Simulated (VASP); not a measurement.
# PdPt (Cm) in VASP: further runs

PdPt is run at these levels: LDA; tasks: electric field gradients.

Program: VASP 6.6.1. These are calculated values, not measurements. Logs are shortened: lines on timing, memory, paths and dates and some standing lists are left out, and cuts for length are marked.

### 1 The cell of the first run

The structure is monoclinic, space group Cm (No. 8). Conventional cell: a = 4.792 Å, b = 2.767 Å, c = 4.832 Å, α = 90.00°, β = 109.30°, γ = 90.00°. Pd (site symmetry m) has 6 Pt at 2.45 to 3.12 Å and 6 Pd at 2.77 Å within 3.2 Å. Within 3.2 Å of Pt (site symmetry m) lie 6 Pd at 2.45 to 3.12 Å and 6 Pt at 2.77 Å.

### 2 Electric field gradients, LDA (shortest bond scaled by 0.88)

Input file INCAR:

```
PREC = Accurate
ENCUT = 520
EDIFF = 1E-8
ISMEAR = -1
SIGMA = 0.05
LREAL = F
LASPH = T
NELM = 100
ALGO = Normal
ISIF = 2
LWAVE = F
LCHARG = F
LEFG = T
NBANDS = 17
```

Input file KPOINTS:

```
Automatic mesh
0
Gamma
  13 13 13
```

Input file POSCAR:

```
PdPt
1.0
    1.3834012978      0.7987071117      4.5603668681
   -1.3834012978      0.7987071117      4.5603668681
    0.0000000000     -1.5974142234      4.5603668681
Pd Pt
1 1
Direct
   -0.0300000000     -0.0300000000      0.0300000000
    0.5300000000      0.5300000000      0.4700000000
```

Potentials or basis: VASP PAW LDA potentials, release 64 (Pd, Pt).

On the command line:

```
cat potpaw_LDA.64/Pd/POTCAR potpaw_LDA.64/Pt/POTCAR > POTCAR
mpirun -np 1 vasp_std > vasp.out
```

OUTCAR:

```text
PREC = Accurate
   ENCUT = 520
   EDIFF = 1E-8
   ISMEAR = -1
   LREAL = F
   LASPH = T
   NELM = 100
   ISIF = 2

 ion  position               nearest neighbor table
   1  0.970  0.970  0.030-   2 2.45   2 2.63   2 2.63   2 2.97   2 2.97   2 3.12
   2  0.530  0.530  0.470-   1 2.45   1 2.63   1 2.63   1 2.97   1 2.97   1 3.12

  LATTYP: Found a trigonal (rhomboedric) cell.
 ALAT       =     4.8320469961
 COS(alpha) =     0.8360678804

  Lattice vectors:

 A1 = (   1.3834012978,   0.7987071117,   4.5603668681)
 A2 = (  -1.3834012978,   0.7987071117,   4.5603668681)
 A3 = (   0.0000000000,  -1.5974142234,   4.5603668681)

Analysis of symmetry for initial positions (statically):
=====================================================================
 Subroutine PRICEL returns:
 Original cell was already a primitive cell.

 Routine SETGRP: Setting up the symmetry group for a
 trigonal (rhombohedral) supercell.

 Subroutine GETGRP returns: Found  2 space group operations
 (whereof  2 operations were pure point group operations)
 out of a pool of 12 trial point group operations.

The static configuration has the point symmetry C_1h.

Analysis of symmetry for dynamics (positions and initial velocities):
=====================================================================
 Subroutine PRICEL returns:
 Original cell was already a primitive cell.

 Routine SETGRP: Setting up the symmetry group for a
 trigonal (rhombohedral) supercell.

 Subroutine GETGRP returns: Found  2 space group operations
 (whereof  2 operations were pure point group operations)
 out of a pool of 12 trial point group operations.

The dynamic configuration has the point symmetry C_1h.

 Subroutine INISYM returns: Found  2 space group operations
 (whereof  2 operations are pure point group operations),
 and found     1 'primitive' translations

----------------------------------------------------------------------------------------

                                     Primitive cell

  volume of cell :      30.2334

  direct lattice vectors                    reciprocal lattice vectors
     1.383401298  0.798707112  4.560366868     0.361428026  0.208670568  0.073093535
    -1.383401298  0.798707112  4.560366868    -0.361428026  0.208670568  0.073093535
     0.000000000 -1.597414223  4.560366868     0.000000000 -0.417341136  0.073093535

  length of vectors
     4.832046996  4.832046996  4.832046996     0.423693626  0.423693626  0.423693626

  position of ions in fractional coordinates (direct lattice)
     0.970000000  0.970000000  0.030000000
     0.530000000  0.530000000  0.470000000

  ion indices of the primitive-cell ions
   primitive index   ion index
                 1           1
                 2           2

----------------------------------------------------------------------------------------

 KPOINTS: Automatic mesh

Automatic generation of k-mesh.
 Grid dimensions read from file:
 generate k-points for:   13   13   13

 Generating k-lattice:

  Cartesian coordinates                     Fractional coordinates (reciprocal lattice)
     0.027802156  0.016051582  0.005622580     0.076923077  0.000000000  0.000000000
    -0.027802156  0.016051582  0.005622580     0.000000000  0.076923077  0.000000000
     0.000000000 -0.032103164  0.005622580     0.000000000  0.000000000  0.076923077

  Length of vectors
     0.032591817  0.032591817  0.032591817

  Shift w.r.t. Gamma in fractional coordinates (k-lattice)
     0.000000000  0.000000000  0.000000000

 Subroutine IBZKPT returns following result:
 ===========================================

 Found    595 irreducible k-points:

 Following reciprocal coordinates:
            Coordinates               Weight
  0.000000  0.000000  0.000000      1.000000
  0.076923 -0.000000  0.000000      4.000000
  0.000000  0.000000  0.076923      2.000000
  0.153846 -0.000000 -0.000000      4.000000
 -0.000000 -0.000000  0.153846      2.000000
  0.230769  0.000000 -0.000000      4.000000
[... 16 lines left out ...]
 -0.307692  0.000000 -0.076923      4.000000
  0.076923 -0.000000  0.307692      4.000000
 [... further k-points ...]
   k-points           NKPTS =    595   k-points in BZ     NKDIM =    595   number of bands    NBANDS=     17
   number of dos      NEDOS =    301   number of ions     NIONS =      2
   total plane-waves  NPLWV =  46656
   dimension x,y,z NGX =    36 NGY =   36 NGZ =   36
   dimension x,y,z NGXF=    72 NGYF=   72 NGZF=   72
   ions per type =               1   1
   NGX,Y,Z   is equivalent  to a cutoff of  12.39, 12.39, 12.39 a.u.
   NGXF,Y,Z  is equivalent  to a cutoff of  24.77, 24.77, 24.77 a.u.
 SYSTEM =  unknown system
   PREC   = accura    normal or accurate (medium, high low for compatibility)
   ISTART =      0    job   : 0-new  1-cont  2-samecut
   ICHARG =      2    charge: 1-file 2-atom 10-const
   ISPIN  =      1    spin polarized calculation?
   LNONCOLLINEAR =      F non collinear calculations
   LSORBIT =      F    spin-orbit coupling
   LASPH  =      T    aspherical Exc in radial PAW
   ENCUT  =  520.0 eV  38.22 Ry    6.18 a.u.   8.98  8.98  8.98*2*pi/ulx,y,z
   NELM   =    100;   NELMIN=  2; NELMDL= -5     # of ELM steps
   EDIFF  = 0.1E-07   stopping-criterion for ELM
   LREAL  =      F    real-space projection
   EDIFFG = 0.1E-06   stopping-criterion for IOM
   NSW    =      0    number of steps for IOM
   IBRION =     -1    ionic relax: 0-MD 1-quasi-New 2-CG
   NFREE  =      0    steps in history (QN), initial steepest desc. (CG)
   ISIF   =      2    stress and relaxation
   ISYM   =      2    0-nonsym 1-usesym 2-fastsym
   POTIM  = 0.5000    time-step for ionic-motion
   TEBEG  =    0.0;   TEEND  =   0.0 temperature during run
   PSTRESS=    0.0 pullay stress
   NELECT =      20.0000    total number of electrons
   NUPDOWN=      -1.0000    fix difference up-down
   EMIN   =  10.00;   EMAX   =-10.00  energy-range for DOS
   EFERMI =   0.00;   METHOD = LEGACY
   ISMEAR =    -1;   SIGMA  =   0.05  broadening in eV -4-tet -1-fermi 0-gaus
   EFERMI_NEDOS =   21; number of points for ismear=-14 and -15
   IALGO  =     38    algorithm
   IMIX   =      4    mixing-type and parameters
     AMIX     =   0.40;   BMIX     =  1.00
     AMIX_MAG =   1.60;   BMIX_MAG =  1.00
  volume/ion in A,a.u.               =      15.12       102.01
  Fermi-wavevector in a.u.,A,eV,Ry     =   1.426448  2.695596 27.684503  2.034754
  Thomas-Fermi vector in A             =   2.546724
   LORBIT       =      0    0 simple, 1 ext, 2 COOP (PROOUT), +10 PAW based schemes
   GGA     = CA    functional components
   LHFCALC =     F    Hartree Fock is set to
   AEXX    =    0.0000 exact exchange contribution
   IVDW    =     0    specifies the selected vdW correction
   LEPSILON=     F    determine dielectric tensor
   LRPA    =     F    only Hartree local field effects (RPA)
 non-spin polarized calculation
  energy-cutoff  :      520.00
  volume of cell :       30.23
 maximum number of plane-waves:       827
   NGX = 17   NGY = 17   NGZ = 17

 number of electron      20.0000000 magnetization

 Free energy of the ion-electron system (eV)
  ---------------------------------------------------
  ext. energy  EPLUGINS =         0.00000000
  ---------------------------------------------------
  free energy    TOTEN  =       -13.57509884 eV

  energy without entropy =      -13.53991927  energy(sigma->0) =      -13.55750905

 E-fermi :  10.2126     XC(G=0): -13.4818

 val. band max:       10.2118169594   @ k =  -0.1538  -0.2308   0.0769
 cond. band min:      10.2139540962   @ k =  -0.4615   0.0769  -0.3846
 fundamental gap:      0.0021371368
 Fermi energy:        10.2126015807

 k-point     1 :       0.0000    0.0000    0.0000
  band No.  band energies     occupation
      1       1.1720      2.00000
      2       3.8771      2.00000
      3       6.3405      2.00000
      4       6.4051      2.00000
      5       6.7550      2.00000
      6       6.9015      2.00000
[... 9 lines left out ...]
     16      30.2957      0.00000
     17      30.4848      0.00000
[... 441 lines left out ...]
 k-point    24 :       0.0769   -0.0000    0.3077
  band No.  band energies     occupation
      1       3.5126      2.00000
      2       5.0497      2.00000
      3       5.6395      2.00000
      4       5.9736      2.00000
      5       6.6292      2.00000
      6       7.2475      2.00000
[... 9 lines left out ...]
     16      26.5829      0.00000
     17      27.4434      0.00000

 [... further k-points ...]

------------------------ aborting loop because EDIFF is reached ----------------------------------------

  FORCE on cell =-STRESS in cart. coord.  units (eV):
  Direction    XX          YY          ZZ          XY          YZ          ZX
  --------------------------------------------------------------------------------------
  -------------------------------------------------------------------------------------
  Total       -0.9633678      0.2721894      1.1926509      0.0000000      1.0154856      0.0000000
  in kB      -51.0523759     14.4243114     63.2029231      0.0000000     53.8142890      0.0000000
  external PRESSURE =       8.8582862 kB  Pullay stress =       0.0000000 kB

 VOLUME and BASIS-vectors are now :
 -----------------------------------------------------------------------------
  energy-cutoff  :      520.00
  volume of cell :       30.23
      direct lattice vectors                 reciprocal lattice vectors
     1.383401298  0.798707112  4.560366868     0.361428026  0.208670568  0.073093535
    -1.383401298  0.798707112  4.560366868    -0.361428026  0.208670568  0.073093535
     0.000000000 -1.597414223  4.560366868     0.000000000 -0.417341136  0.073093535

 POSITION                                       TOTAL-FORCE (eV/Angst)
 -----------------------------------------------------------------------------------
      0.00000      1.50157      8.98392         0.000000      0.728634      3.252330
      0.00000      0.09584      6.97736         0.000000     -0.728634     -3.252330
 -----------------------------------------------------------------------------------
    total drift:                               -0.000000      0.000040      0.000048

  FREE ENERGIE OF THE ION-ELECTRON SYSTEM (eV)
  ---------------------------------------------------
  free  energy   TOTEN  =       -13.5750988423 eV

  energy  without entropy=      -13.5399192668  energy(sigma->0) =      -13.55750905

 Electric field gradients (V/A^2)
---------------------------------------------------------------------
 ion       V_xx      V_yy      V_zz      V_xy      V_xz      V_yz
---------------------------------------------------------------------
   1      -3.827    -1.496     5.323     0.000    -0.000    11.842
   2      -9.095    -9.908    19.003     0.000     0.000     8.616
---------------------------------------------------------------------

 Electric field gradients after diagonalization (V/A^2)
 (convention: |V_zz| > |V_xx| > |V_yy|)
----------------------------------------------------------------------
 ion       V_xx      V_yy      V_zz     asymmetry (V_yy - V_xx)/ V_zz
----------------------------------------------------------------------
   1     -10.410    -3.827    14.237       0.462
   2     -12.281    -9.095    21.376       0.149
----------------------------------------------------------------------

           NMR quadrupolar parameters

 Cq : quadrupolar parameter    Cq=e*Q*V_zz/h
 eta: asymmetry parameters     (V_yy - V_xx)/ V_zz
 Q  : nuclear electric quadrupole moment in mb (millibarn)
----------------------------------------------------------------------
 ion       Cq(MHz)       eta       Q (mb)
----------------------------------------------------------------------
   1       0.034       0.462       1.000
   2       0.052       0.149       1.000
----------------------------------------------------------------------
```

Run time: 7.8 min. Hardware: 1 thread of Intel Xeon Platinum 8259CL at 2.50GHz (Skylake/Cascade Lake), shared host; peak memory 0.44 GiB.

Results:

```yaml
Free_energy: -13.5751 eV
Pressure: 0.9 GPa
Largest_force: 3.333 eV/Å
Band_gap_on_the_k_mesh: zero (bands 10 and 11 overlap by 1.31 eV)
Largest_electric_field_gradient_by_atom: Pd +14.2; Pt +21.4 V/Å²
```

Forces on the atoms (eV/Å):
```
Pd   0.000  0.729  3.252
Pt   0.000 -0.729 -3.252
```

Levels at points of the mesh, in eV from the Fermi level:
```
           k point  band 7  band 8  band 9  band 10  band 11  band 12  band 13  band 14
(0.00, 0.00, 0.00)   -3.06   -1.67   -1.28    -0.15     0.08     0.38     5.79    15.03
```

Electric field gradients, principal values (V/Å²):
```csv
atom,least,middle,greatest (by size)
1 Pd,-3.827,-10.410,14.237
2 Pt,-9.095,-12.281,21.376
```

Caveat: the cell differs from its parent crystal (shortest bond scaled by 0.88); the stress differs along the axes, from -5 to 6 GPa; without QUAD_EFG the Cq values of the log hold for a quadrupole moment of 1 mb, not for the nuclei; spin-orbit coupling is left out, which moves the levels of the heavy elements; forces of over 1 eV/Å act on the atoms, so gaps and moduli don't describe the material at rest.

### 3 Electric field gradients, LDA (shortest bond scaled by 0.82)

Input file INCAR:

```
SYSTEM = PdPt
  PREC = Accurate
  ENCUT = 520
  EDIFF = 1E-8
  ISMEAR = -1
  SIGMA = 0.05
  LREAL = .False.
  LASPH = .True.
  NELM = 100
  ALGO = Normal
  ISIF = 2
  LWAVE = .False.
  LCHARG = .False.
  GGA = CA
  LEFG = .True.
  NBANDS = 17
```

Input file KPOINTS:

```
regular mesh
0
Gamma
  13 13 13
  0 0 0
```

Input file POSCAR:

```
PdPt
1.0
    1.3834012978      0.7987071117      4.5603668681
   -1.3834012978      0.7987071117      4.5603668681
    0.0000000000     -1.5974142234      4.5603668681
Pd Pt
1 1
Direct
   -0.0450000000     -0.0450000000      0.0450000000
    0.5450000000      0.5450000000      0.4550000000
```

Potentials or basis: VASP PAW LDA potentials, release 64 (Pd, Pt).

On the command line:

```
cat potpaw_LDA.64/Pd/POTCAR potpaw_LDA.64/Pt/POTCAR > POTCAR
mpirun -np 1 vasp_std > vasp.out
```

OUTCAR:

```text
SYSTEM = PdPt
   PREC = Accurate
   ENCUT = 520
   EDIFF = 1E-8
   ISMEAR = -1
   LREAL = .False.
   LASPH = .True.
   NELM = 100
   ISIF = 2
   GGA = CA

 ion  position               nearest neighbor table
   1  0.955  0.955  0.045-   2 2.28   2 2.57   2 2.57   2 3.07   2 3.07   2 3.29
   2  0.545  0.545  0.455-   1 2.28   1 2.57   1 2.57   1 3.07   1 3.07   1 3.29

  LATTYP: Found a trigonal (rhomboedric) cell.
 ALAT       =     4.8320469961
 COS(alpha) =     0.8360678804

  Lattice vectors:

 A1 = (   1.3834012978,   0.7987071117,   4.5603668681)
 A2 = (  -1.3834012978,   0.7987071117,   4.5603668681)
 A3 = (   0.0000000000,  -1.5974142234,   4.5603668681)

Analysis of symmetry for initial positions (statically):
=====================================================================
 Subroutine PRICEL returns:
 Original cell was already a primitive cell.

 Routine SETGRP: Setting up the symmetry group for a
[... 668 lines left out ...]
  energy-cutoff  :      520.00
  volume of cell :       30.23
      direct lattice vectors                 reciprocal lattice vectors
     1.383401298  0.798707112  4.560366868     0.361428026  0.208670568  0.073093535
    -1.383401298  0.798707112  4.560366868    -0.361428026  0.208670568  0.073093535
     0.000000000 -1.597414223  4.560366868     0.000000000 -0.417341136  0.073093535

 POSITION                                       TOTAL-FORCE (eV/Angst)
 -----------------------------------------------------------------------------------
      0.00000      1.45365      8.91552         0.000000      1.701829      5.781085
      0.00000      0.14377      7.04577         0.000000     -1.701829     -5.781085
 -----------------------------------------------------------------------------------
    total drift:                               -0.000000      0.000042      0.000038

  FREE ENERGIE OF THE ION-ELECTRON SYSTEM (eV)
  ---------------------------------------------------
  free  energy   TOTEN  =       -12.8599838167 eV

  energy  without entropy=      -12.8254851317  energy(sigma->0) =      -12.84273447

 Electric field gradients (V/A^2)
---------------------------------------------------------------------
 ion       V_xx      V_yy      V_zz      V_xy      V_xz      V_yz
---------------------------------------------------------------------
   1     -11.133    -1.721    12.854    -0.000     0.000    31.152
   2     -22.746   -16.018    38.763    -0.000     0.000    34.377
---------------------------------------------------------------------

 Electric field gradients after diagonalization (V/A^2)
 (convention: |V_zz| > |V_xx| > |V_yy|)
----------------------------------------------------------------------
 ion       V_xx      V_yy      V_zz     asymmetry (V_yy - V_xx)/ V_zz
----------------------------------------------------------------------
   1     -26.427   -11.133    37.560       0.407
   2     -32.582   -22.746    55.328       0.178
----------------------------------------------------------------------

           NMR quadrupolar parameters

 Cq : quadrupolar parameter    Cq=e*Q*V_zz/h
 eta: asymmetry parameters     (V_yy - V_xx)/ V_zz
 Q  : nuclear electric quadrupole moment in mb (millibarn)
----------------------------------------------------------------------
 ion       Cq(MHz)       eta       Q (mb)
----------------------------------------------------------------------
   1       0.091       0.407       1.000
   2       0.134       0.178       1.000
----------------------------------------------------------------------
```

OSZICAR:

```text
N       E                     dE             d eps       ncg     rms          rms(c)
DAV:   1     0.107709378333E+03    0.10771E+03   -0.10084E+04 20230   0.112E+03
DAV:   2    -0.117785888872E+02   -0.11949E+03   -0.11336E+03 21652   0.255E+02
DAV:   3    -0.137379188984E+02   -0.19593E+01   -0.19443E+01 24667   0.351E+01
DAV:   4    -0.137516512284E+02   -0.13732E-01   -0.13730E-01 23529   0.287E+00
DAV:   5    -0.137518690296E+02   -0.21780E-03   -0.21780E-03 24250   0.374E-01    0.190E+01
DAV:   6    -0.132273132780E+02    0.52456E+00   -0.43571E+00 21130   0.186E+01    0.123E+01
DAV:   7    -0.132615946991E+02   -0.34281E-01   -0.56541E+00 20682   0.244E+01    0.835E+00
DAV:   8    -0.128690797037E+02    0.39251E+00   -0.94770E-01 20659   0.121E+01    0.185E+00
DAV:   9    -0.128631204243E+02    0.59593E-02   -0.89683E-02 24469   0.297E+00    0.704E-01
DAV:  10    -0.128601148290E+02    0.30056E-02   -0.21302E-02 21088   0.153E+00    0.137E-01
DAV:  11    -0.128599880604E+02    0.12677E-03   -0.11598E-03 21495   0.323E-01    0.480E-02
DAV:  12    -0.128599862119E+02    0.18485E-05   -0.67036E-05 22936   0.850E-02    0.272E-02
DAV:  13    -0.128599839187E+02    0.22931E-05   -0.13303E-05 22537   0.365E-02    0.424E-03
DAV:  14    -0.128599838451E+02    0.73665E-07   -0.79764E-07 21563   0.662E-03    0.126E-03
DAV:  15    -0.128599838185E+02    0.26545E-07   -0.71944E-08 22106   0.204E-03    0.398E-04
DAV:  16    -0.128599838167E+02    0.18363E-08   -0.78457E-09 11616   0.615E-04
   1 F= -.12859984E+02 E0= -.12842734E+02  d E =-.344987E-01
```

stdout:

```text
POSCAR found type information on POSCAR PdPt
 POSCAR found :  2 types and       2 ions
 scaLAPACK will be used
 LDA part: xc-table for (Slater(with rela. corr.)+CA(PZ))
 , standard interpolation
 POSCAR, INCAR and KPOINTS ok, starting setup
 FFT: planning ... GRIDC
 FFT: planning ... GRID_SOFT
 FFT: planning ... GRID
 WAVECAR not read
 entering main loop
ion   1

ion   2
```

It took 7.9 min on 1 thread of Intel Xeon Platinum 8259CL at 2.50GHz (Skylake/Cascade Lake), shared host; peak memory 0.44 GiB.

What came out:

```
Free energy                             : -12.8600 eV
Pressure                                : 16.6 GPa
Largest force                           : 6.026 eV/Å
Band gap on the k mesh                  : zero (bands 10 and 11 overlap by 1.24 eV)
Largest electric field gradient by atom : Pd +37.6; Pt +55.3 V/Å²
```

Forces on the atoms (eV/Å):
```
Pd   0.000  1.702  5.781
Pt   0.000 -1.702 -5.781
```

Electric field gradients, principal values (V/Å²):
| atom | least | middle | greatest (by size) |
| --- | --- | --- | --- |
| 1 Pd | -11.133 | -26.427 | 37.560 |
| 2 Pt | -22.746 | -32.582 | 55.328 |

Caveat: the cell differs from its parent crystal (shortest bond scaled by 0.82); the stress differs along the axes, from 1 to 30 GPa; without QUAD_EFG the Cq values of the log hold for a quadrupole moment of 1 mb, not for the nuclei; spin-orbit coupling is left out, which moves the levels of the heavy elements; forces of over 1 eV/Å act on the atoms, so gaps and moduli don't describe the material at rest.
